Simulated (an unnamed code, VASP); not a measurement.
# BiTe3: VASP beside the unnamed code

The input INCAR:

```
SYSTEM = BiTe3
  PREC = Accurate
  ENCUT = 520
  EDIFF = 1E-7
  ISMEAR = 0
  SIGMA = 0.05
  LREAL = .False.
  LASPH = .True.
  NELM = 150
  ALGO = Normal
  ISIF = 2
  LWAVE = .False.
  LCHARG = .True.
  LNONCOLLINEAR = .True.
  MAGMOM = 0 0 0 0 0 0 0 0 0 0 0 0
  LORBIT = 11
  LSORBIT = .True.
  GGA_COMPAT = .False.
  LORBMOM = .True.
  GGA = PE
  LVHAR = .True.
  NBANDS = 47
```

KPOINTS

```
Automatic mesh
0
Gamma
  6 6 6
  0 0 0
```

POSCAR

```
BiTe3
1.0
    6.0412745303      0.0000000000      0.0000000000
    0.0000000000      6.0412745303      0.0000000000
    0.0000000000      0.0000000000      6.0412745303
Bi Te
1 3
Direct
    0.0000000000      0.0000000000      0.0000000000
    0.5000000000      0.0000000000      0.0000000000
    0.0000000000      0.0000000000      0.5000000000
    0.0000000000      0.5000000000      0.0000000000
```

Input for the unnamed code:

```yaml
crystal:
  lattice:
    - [6.0412745303, 0.0, 0.0]
    - [0.0, 6.0412745303, 0.0]
    - [0.0, 0.0, 6.0412745303]
  atoms:
    - { symbol: Bi, position: [0.0, 0.0, 0.0] }
    - { symbol: Te, position: [0.5, 0.0, 0.0] }
    - { symbol: Te, position: [0.0, 0.0, 0.5] }
    - { symbol: Te, position: [0.0, 0.5, 0.0] }
basis:
  ecutwfc: 420
  ecutrho_ratio: 4
kpoints:
  mp_grid: { grid: [6, 6, 6] }
hamiltonian:
  xc: pbe
scf:
  occupations: { method: gaussian, width: 0.05 }
output:
  forces: true
  stress: true
  eigenvalues: true
  populations: true
  dos: { projected: true, de: 0.02 }
  write_density: true
  write_potential: true
  elf: true
  volumetric_format: npy
magnetization:
  noncollinear: true
  spin_orbit: true
```

Alike in both runs: task single point; functional PBE; k mesh 6 × 6 × 6; occupations gaussian, width 0.05 eV; non-collinear spin, spin-orbit coupling.

|  | VASP | unnamed code |
| --- | --- | --- |
| version | VASP 6.6.1 | unnamed code |
| potentials or method | VASP PAW PBE potentials, release 64 (Bi_d, Te) | plane waves, PAW |
| plane-wave cutoff (eV) | 520 | 420 |
| valence electrons in the cell | 33 | 63 |

|  | VASP | unnamed code | unnamed code less VASP |
| --- | --- | --- | --- |
| pressure (GPa) | 0.5 | 0.5 | +0.04 |

VASP's potentials hold 33 valence electrons a cell and the unnamed code's 63, so a difference there can come from the potentials and not from the codes. The unnamed code's warnings: xc potential rough in thin density.

Time and hardware:

- unnamed code: 50 s of wall time on 2 threads of an Arm Neoverse V2, started by `dft run input.yaml --threads 2 --pin off --max-ram 2662MiB --backend cpu --events-out ev --progress --plain --runs-dir out`.

Each run was timed once on a shared host, so it is rough. A time includes anything else that the run computed. The unnamed code was a development build.
